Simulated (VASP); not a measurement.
A run of VASP 6.6.1 is set up as follows.

The input INCAR:

```
ALGO     = Normal         # electronic algorithm
EDIFF    = 1E-6           # SCF threshold, eV
ENCUT    = 500            # plane-wave cutoff, eV
GGA      = PE             # functional
GGA_COMPAT= False        
ISIF     = 2              # what is computed and relaxed
ISMEAR   = 0              # smearing method
LASPH    = True           # aspherical terms in the spheres
LCHARG   = False          # write CHGCAR
LREAL    = False          # projectors in reciprocal space
LWAVE    = False          # write WAVECAR
NBANDS   = 30             # bands
NELM     = 120            # most SCF steps
PREC     = Accurate       # precision mode
SIGMA    = 0.1            # smearing width, eV
```

KPOINTS

```
k-points
0
Gamma
  14 8 8
```

File POSCAR:

```
In3Sb
1.0
    3.3282712214      0.0000000000      0.0000000000
    0.0000000000      5.4608661989      0.0000000000
    0.0000000000      0.0000000000      6.1577234517
In Sb
3 1
Direct
    0.5000000000      0.5000000000      0.1554359841
    0.5000000000      0.0000000000      0.8478813339
    0.0000000000      0.0000000000      0.3503087895
    0.0000000000      0.5000000000      0.6463738925
```

Potentials or basis: VASP PAW PBE potentials, release 64 (In_d, Sb).

The run is started by

```console
$ cat potpaw_PBE.64/In_d/POTCAR potpaw_PBE.64/Sb/POTCAR > POTCAR
$ mpirun -np 1 vasp_std > vasp.out
```

(1) Predict the band gap on the k mesh.

(2) What does it give for the pressure?

Results:

(1) zero (bands 22 and 23 overlap by 4.32 eV).

(2) 0.0 GPa.

Caveat: spin-orbit coupling is left out, which moves the levels of the heavy elements.

Timing: the PBE single point behind this (4 atoms in its input) needed 8.3 min of wall time on one MPI rank of virtual AMD Turin. The host was shared with other jobs, which can slow a run.
